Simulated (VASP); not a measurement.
# CoPtO2 (R-3m) in VASP: single point with PBE

Aim: the single point of CoPtO2 with PBE.

Program: VASP 6.6.1. These are calculated values, not measurements. Logs are shortened: lines on timing, memory, paths and dates and some standing lists are left out, and cuts for length are marked.

**1. The cell of the first run**

Symmetry: R-3m, No. 166, trigonal system. Conventional cell: a = 2.855 Å, b = 2.855 Å, c = 17.883 Å, α = 90.00°, β = 90.00°, γ = 120.00°. Co (site symmetry -3m) has 6 O at 1.91 Å within 2.5 Å. Within 2.7 Å of Pt (site symmetry -3m) lie 2 O at 2.01 Å. O (site symmetry 3m) has 3 Co at 1.91 Å and 1 Pt at 2.01 Å and 3 O at 2.55 Å within 2.6 Å.

**2. Single point, PBE**

Contents of INCAR:

```
SYSTEM = CoPtO2
  PREC = Accurate
  ENCUT = 600
  EDIFF = 1E-6
  ISMEAR = 0
  SIGMA = 0.1
  LREAL = .FALSE.
  LASPH = .TRUE.
  NELM = 120
  ALGO = Normal
  ISIF = 2
  LWAVE = .FALSE.
  LCHARG = .FALSE.
  GGA = PE
  NBANDS = 32
  GGA_COMPAT = .FALSE.
```

Contents of KPOINTS:

```
regular mesh
0
G
  18 18 18
  0 0 0
```

Contents of POSCAR:

```
CoPtO2
1.0
    1.4273949784      0.8241068750      5.9610846690
   -1.4273949784      0.8241068750      5.9610846690
    0.0000000000     -1.6482137500      5.9610846690
Co Pt O
1 1 2
Direct
    0.5000000000      0.5000000000      0.5000000000
    0.0000000000      0.0000000000      0.0000000000
    0.8876528272      0.8876528272      0.8876528272
    0.1123471728      0.1123471728      0.1123471728
```

Potentials or basis: VASP PAW PBE potentials, release 64 (Co_sv, Pt_sv_GW, O).

Launch:

```console
cat potpaw_PBE.64/Co_sv/POTCAR potpaw_PBE.64/Pt_sv_GW/POTCAR potpaw_PBE.64/O/POTCAR > POTCAR
mpirun -np 1 vasp_std > vasp.out
```

OUTCAR:

```text
SYSTEM = CoPtO2
   PREC = Accurate
   ENCUT = 600
   EDIFF = 1E-6
   ISMEAR = 0
   LREAL = .FALSE.
   LASPH = .TRUE.
   NELM = 120
   ISIF = 2
   GGA = PE

 ion  position               nearest neighbor table
   1  0.500  0.500  0.500-   4 1.91   3 1.91   4 1.91   4 1.91   3 1.91   3 1.91
   2  0.000  0.000  0.000-   3 2.01   4 2.01
   3  0.888  0.888  0.888-   1 1.91   1 1.91   1 1.91   2 2.01
   4  0.112  0.112  0.112-   1 1.91   1 1.91   1 1.91   2 2.01

  LATTYP: Found a trigonal (rhomboedric) cell.
 ALAT       =     6.1847505202
 COS(alpha) =     0.8934695030

  Lattice vectors:

 A1 = (   1.4273949784,   0.8241068750,   5.9610846690)
 A2 = (  -1.4273949784,   0.8241068750,   5.9610846690)
 A3 = (   0.0000000000,  -1.6482137500,   5.9610846690)

Analysis of symmetry for initial positions (statically):
=====================================================================
 Subroutine PRICEL returns:
 Original cell was already a primitive cell.

 Routine SETGRP: Setting up the symmetry group for a
 trigonal (rhombohedral) supercell.

 Subroutine GETGRP returns: Found 12 space group operations
 (whereof 12 operations were pure point group operations)
 out of a pool of 12 trial point group operations.

The static configuration has the point symmetry D_3d.

Analysis of symmetry for dynamics (positions and initial velocities):
=====================================================================
 Subroutine PRICEL returns:
 Original cell was already a primitive cell.

 Routine SETGRP: Setting up the symmetry group for a
 trigonal (rhombohedral) supercell.

 Subroutine GETGRP returns: Found 12 space group operations
 (whereof 12 operations were pure point group operations)
 out of a pool of 12 trial point group operations.

The dynamic configuration has the point symmetry D_3d.

 Subroutine INISYM returns: Found 12 space group operations
 (whereof 12 operations are pure point group operations),
 and found     1 'primitive' translations

----------------------------------------------------------------------------------------

                                     Primitive cell

  volume of cell :      42.0731

  direct lattice vectors                    reciprocal lattice vectors
     1.427394978  0.824106875  5.961084669     0.350288468  0.202239141  0.055918235
    -1.427394978  0.824106875  5.961084669    -0.350288468  0.202239141  0.055918235
     0.000000000 -1.648213750  5.961084669     0.000000000 -0.404478282  0.055918235

  length of vectors
     6.184750520  6.184750520  6.184750520     0.408325275  0.408325275  0.408325275

  position of ions in fractional coordinates (direct lattice)
     0.500000000  0.500000000  0.500000000
     0.000000000  0.000000000  0.000000000
     0.887652827  0.887652827  0.887652827
     0.112347173  0.112347173  0.112347173

  ion indices of the primitive-cell ions
   primitive index   ion index
                 1           1
                 2           2
                 3           3
                 4           4

----------------------------------------------------------------------------------------

 KPOINTS: regular mesh

Automatic generation of k-mesh.
 Grid dimensions read from file:
 generate k-points for:   18   18   18

 Generating k-lattice:

  Cartesian coordinates                     Fractional coordinates (reciprocal lattice)
     0.019460470  0.011235508  0.003106569     0.055555556 -0.000000000  0.000000000
    -0.019460470  0.011235508  0.003106569    -0.000000000  0.055555556  0.000000000
     0.000000000 -0.022471016  0.003106569     0.000000000  0.000000000  0.055555556

  Length of vectors
     0.022684737  0.022684737  0.022684737

  Shift w.r.t. Gamma in fractional coordinates (k-lattice)
     0.000000000  0.000000000  0.000000000

 Subroutine IBZKPT returns following result:
 ===========================================

 Found    580 irreducible k-points:

 Following reciprocal coordinates:
            Coordinates               Weight
  0.000000  0.000000  0.000000      1.000000
  0.055556  0.000000 -0.000000      6.000000
  0.111111  0.000000 -0.000000      6.000000
  0.166667  0.000000 -0.000000      6.000000
  0.222222  0.000000 -0.000000      6.000000
  0.277778  0.000000 -0.000000      6.000000
[... 16 lines left out ...]
 -0.277778  0.055556  0.000000     12.000000
 -0.222222  0.055556  0.000000     12.000000
 [... further k-points ...]
   k-points           NKPTS =    580   k-points in BZ     NKDIM =    580   number of bands    NBANDS=     32
   number of dos      NEDOS =    301   number of ions     NIONS =      4
   total plane-waves  NPLWV = 125000
   dimension x,y,z NGX =    50 NGY =   50 NGZ =   50
   dimension x,y,z NGXF=   100 NGYF=  100 NGZF=  100
   ions per type =               1   1   2
   NGX,Y,Z   is equivalent  to a cutoff of  13.44, 13.44, 13.44 a.u.
   NGXF,Y,Z  is equivalent  to a cutoff of  26.88, 26.88, 26.88 a.u.
 SYSTEM =  CoPtO2
   PREC   = accura    normal or accurate (medium, high low for compatibility)
   ISTART =      0    job   : 0-new  1-cont  2-samecut
   ICHARG =      2    charge: 1-file 2-atom 10-const
   ISPIN  =      1    spin polarized calculation?
   LNONCOLLINEAR =      F non collinear calculations
   LSORBIT =      F    spin-orbit coupling
   LASPH  =      T    aspherical Exc in radial PAW
   ENCUT  =  600.0 eV  44.10 Ry    6.64 a.u.  12.35 12.35 12.35*2*pi/ulx,y,z
   NELM   =    120;   NELMIN=  2; NELMDL= -5     # of ELM steps
   EDIFF  = 0.1E-05   stopping-criterion for ELM
   LREAL  =      F    real-space projection
   EDIFFG = 0.1E-04   stopping-criterion for IOM
   NSW    =      0    number of steps for IOM
   IBRION =     -1    ionic relax: 0-MD 1-quasi-New 2-CG
   NFREE  =      0    steps in history (QN), initial steepest desc. (CG)
   ISIF   =      2    stress and relaxation
   ISYM   =      2    0-nonsym 1-usesym 2-fastsym
   POTIM  = 0.5000    time-step for ionic-motion
   TEBEG  =    0.0;   TEEND  =   0.0 temperature during run
   PSTRESS=    0.0 pullay stress
   NELECT =      47.0000    total number of electrons
   NUPDOWN=      -1.0000    fix difference up-down
   EMIN   =  10.00;   EMAX   =-10.00  energy-range for DOS
   EFERMI =   0.00;   METHOD = LEGACY
   ISMEAR =     0;   SIGMA  =   0.10  broadening in eV -4-tet -1-fermi 0-gaus
   EFERMI_NEDOS =   21; number of points for ismear=-14 and -15
   IALGO  =     38    algorithm
   IMIX   =      4    mixing-type and parameters
     AMIX     =   0.40;   BMIX     =  1.00
     AMIX_MAG =   1.60;   BMIX_MAG =  1.00
  volume/ion in A,a.u.               =      10.52        70.98
  Fermi-wavevector in a.u.,A,eV,Ry     =   1.698658  3.209999 39.258797  2.885440
  Thomas-Fermi vector in A             =   2.779118
   LORBIT       =      0    0 simple, 1 ext, 2 COOP (PROOUT), +10 PAW based schemes
   GGA     = PE    functional components
   LHFCALC =     F    Hartree Fock is set to
   AEXX    =    0.0000 exact exchange contribution
   IVDW    =     0    specifies the selected vdW correction
   LEPSILON=     F    determine dielectric tensor
   LRPA    =     F    only Hartree local field effects (RPA)
 non-spin polarized calculation
 Gauss-broadening in eV      SIGMA  =   0.10
  energy-cutoff  :      600.00
  volume of cell :       42.07
 maximum number of plane-waves:      1420
 NGX is ok and might be reduce to    50
   NGX = 25   NGY = 25   NGZ = 25

 number of electron      46.9999991 magnetization

 Free energy of the ion-electron system (eV)
  ---------------------------------------------------
  ext. energy  EPLUGINS =         0.00000000
  ---------------------------------------------------
  free energy    TOTEN  =       -26.55823011 eV

  energy without entropy =      -26.55476520  energy(sigma->0) =      -26.55649766

 E-fermi :   8.5779     XC(G=0): -12.8756

 val. band max:        8.5402706793   @ k =  -0.3333   0.5000   0.2778
 cond. band min:       8.6232462121   @ k =  -0.2778  -0.2778   0.2222
 fundamental gap:      0.0829755328
 Fermi energy:         8.5778611444

 k-point     1 :       0.0000    0.0000    0.0000
  band No.  band energies     occupation
      1     -90.1333      2.00000
      2     -87.0640      2.00000
      3     -50.3434      2.00000
      4     -50.3434      2.00000
      5     -50.3019      2.00000
      6     -44.6635      2.00000
[... 24 lines left out ...]
     31      24.2562      0.00000
     32      25.7369      0.00000

 k-point     2 :       0.0556    0.0000   -0.0000
  band No.  band energies     occupation
      1     -90.1330      2.00000
      2     -87.0638      2.00000
      3     -50.3456      2.00000
      4     -50.3440      2.00000
      5     -50.3018      2.00000
      6     -44.6626      2.00000
[... 24 lines left out ...]
     31      24.3275      0.00000
     32      25.3278      0.00000

 k-point     3 :       0.1111    0.0000   -0.0000
  band No.  band energies     occupation
      1     -90.1318      2.00000
      2     -87.0633      2.00000
      3     -50.3516      2.00000
      4     -50.3454      2.00000
      5     -50.3010      2.00000
      6     -44.6600      2.00000
[... 24 lines left out ...]
     31      24.3353      0.00000
     32      24.4759      0.00000

 k-point     4 :       0.1667    0.0000   -0.0000
  band No.  band energies     occupation
      1     -90.1299      2.00000
      2     -87.0624      2.00000
      3     -50.3605      2.00000
      4     -50.3476      2.00000
      5     -50.2994      2.00000
      6     -44.6560      2.00000
[... 654 lines left out ...]
     31      21.5673      0.00000
     32      23.0123      0.00000

 k-point    23 :      -0.2778    0.0556    0.0000
  band No.  band energies     occupation
      1     -90.1238      2.00000
      2     -87.0597      2.00000
      3     -50.3885      2.00000
      4     -50.3553      2.00000
      5     -50.2948      2.00000
      6     -44.6429      2.00000
[... 24 lines left out ...]
     31      21.7364      0.00000
     32      23.4326      0.00000

 k-point    24 :      -0.2222    0.0556    0.0000
  band No.  band energies     occupation
      1     -90.1262      2.00000
      2     -87.0608      2.00000
      3     -50.3775      2.00000
      4     -50.3524      2.00000
      5     -50.2966      2.00000
      6     -44.6479      2.00000
[... 24 lines left out ...]
     31      22.2045      0.00000
     32      22.7505      0.00000

 [... further k-points ...]

------------------------ aborting loop because EDIFF is reached ----------------------------------------

  FORCE on cell =-STRESS in cart. coord.  units (eV):
  Direction    XX          YY          ZZ          XY          YZ          ZX
  --------------------------------------------------------------------------------------
  -------------------------------------------------------------------------------------
  Total       -0.4109049     -0.4109049     -0.3406430      0.0000000      0.0000000      0.0000000
  in kB      -15.6475973    -15.6475973    -12.9719678      0.0000000      0.0000000      0.0000000
  external PRESSURE =     -14.7557208 kB  Pullay stress =       0.0000000 kB

 VOLUME and BASIS-vectors are now :
 -----------------------------------------------------------------------------
  energy-cutoff  :      600.00
  volume of cell :       42.07
      direct lattice vectors                 reciprocal lattice vectors
     1.427394978  0.824106875  5.961084669     0.350288468  0.202239141  0.055918235
    -1.427394978  0.824106875  5.961084669    -0.350288468  0.202239141  0.055918235
     0.000000000 -1.648213750  5.961084669     0.000000000 -0.404478282  0.055918235

 POSITION                                       TOTAL-FORCE (eV/Angst)
 -----------------------------------------------------------------------------------
      0.00000      0.00000      8.94163         0.000000      0.000000      0.000000
      0.00000      0.00000      0.00000         0.000000      0.000000     -0.000000
      0.00000      0.00000     15.87412         0.000000      0.000000     -0.015446
      0.00000      0.00000      2.00913         0.000000     -0.000000      0.015446
 -----------------------------------------------------------------------------------
    total drift:                               -0.000000     -0.000000      0.000000

  FREE ENERGIE OF THE ION-ELECTRON SYSTEM (eV)
  ---------------------------------------------------
  free  energy   TOTEN  =       -26.5582301087 eV

  energy  without entropy=      -26.5547652018  energy(sigma->0) =      -26.55649766
```

It took 45 min on 1 thread of AMD EPYC 9R45 (Zen 5), shared host; peak memory 1.1 GiB.

What came out:

```
Free energy            : -26.5582 eV
Pressure               : -1.5 GPa
Largest force          : 0.015 eV/Å
Band gap on the k mesh : zero (an odd number of electrons rules out a gap without spin polarisation)
```

Forces on the atoms (eV/Å):
```
Co   0.000  0.000  0.000
Pt   0.000  0.000  0.000
O    0.000  0.000 -0.015
O    0.000  0.000  0.015
```

Levels at points of the mesh, in eV from the Fermi level:
```
           k point  band 20  band 21  band 22  band 23  band 24  band 25  band 26  band 27  band 28  band 29
(0.00, 0.00, 0.00)    -1.84    -1.84    -1.52    -1.52    -1.42     1.86     1.86     2.75     5.55     8.85
(0.50, 0.00, 0.00)    -1.35    -1.18    -0.96     0.05     1.02     1.33     1.33     2.58     6.96     9.93
(0.50, 0.50, 0.00)    -1.73    -1.18    -0.99     0.05     0.19     1.75     2.19     2.58     7.61     9.02
(0.50, 0.50, 0.50)    -1.76    -1.76    -0.81    -0.68    -0.68     1.44     1.44     4.00     4.51     8.67
```

Caveat: spin-orbit coupling is left out, which moves the levels of the heavy elements; an odd number of electrons without spin polarisation forces a metal; a magnetic or distorted state may lie lower; the run has no spin polarisation; semilocal functionals often make such compounds metallic where correlation or magnetic order opens a gap, which also shifts bond lengths. Spin polarisation is off, so any magnetic state and its effect on volume and gap are missing.

The gap in the log of VASP goes by the Fermi energy; the results here count the filled bands.